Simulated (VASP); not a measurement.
Here is a VASP 6.6.1 calculation.

Contents of INCAR:

```
SYSTEM = CsRh3
PREC = Accurate ; ENCUT = 500
EDIFF = 1E-6 ; ISMEAR = 0
SIGMA = 0.1 ; LREAL = .False.
LASPH = .True. ; NELM = 120
ALGO = Normal ; ISIF = 2
LWAVE = .False. ; LCHARG = .True.
GGA = PE ; LELF = .True.
LVHAR = .True. ; NBANDS = 35
GGA_COMPAT = .False.
```

The input KPOINTS:

```
Automatic mesh
0
Gamma
  4 4 4
  0 0 0
```

The input POSCAR:

```
CsRh3
1.0
   -2.7160732948      2.7160732948      2.7160732948
    2.7160732948     -2.7160732948      2.7160732948
    2.7160732948      2.7160732948     -2.7160732948
Cs Rh
1 3
Direct
    0.0000000000      0.0000000000      0.0000000000
    0.0000000000      0.5000000000      0.5000000000
    0.5000000000      0.0000000000      0.5000000000
    0.5000000000      0.5000000000      0.0000000000
```

Potentials or basis: VASP PAW PBE potentials, release 64 (Cs_sv, Rh_pv).

The run is started by

```sh
$ cat potpaw_PBE.64/Cs_sv/POTCAR potpaw_PBE.64/Rh_pv/POTCAR > POTCAR
$ mpirun -np 1 vasp_std > vasp.out
```

**Question.** Estimate the pressure.

**Answer.** 1.6 GPa.

**Question.** Predict the band gap on the k mesh.

**Answer.** Zero (bands 27 and 28 overlap by 0.73 eV).

Caveat: the k points lie up to 0.41 Å⁻¹ apart, too coarse for converged energies and pressures of a metal; spin-orbit coupling is left out, which moves the levels of the heavy elements.

Time and hardware: the PBE single point behind this (4 atoms in its input) needed 24 s of wall time on one MPI rank of AMD EPYC (Zen 3). The host was shared with other jobs.
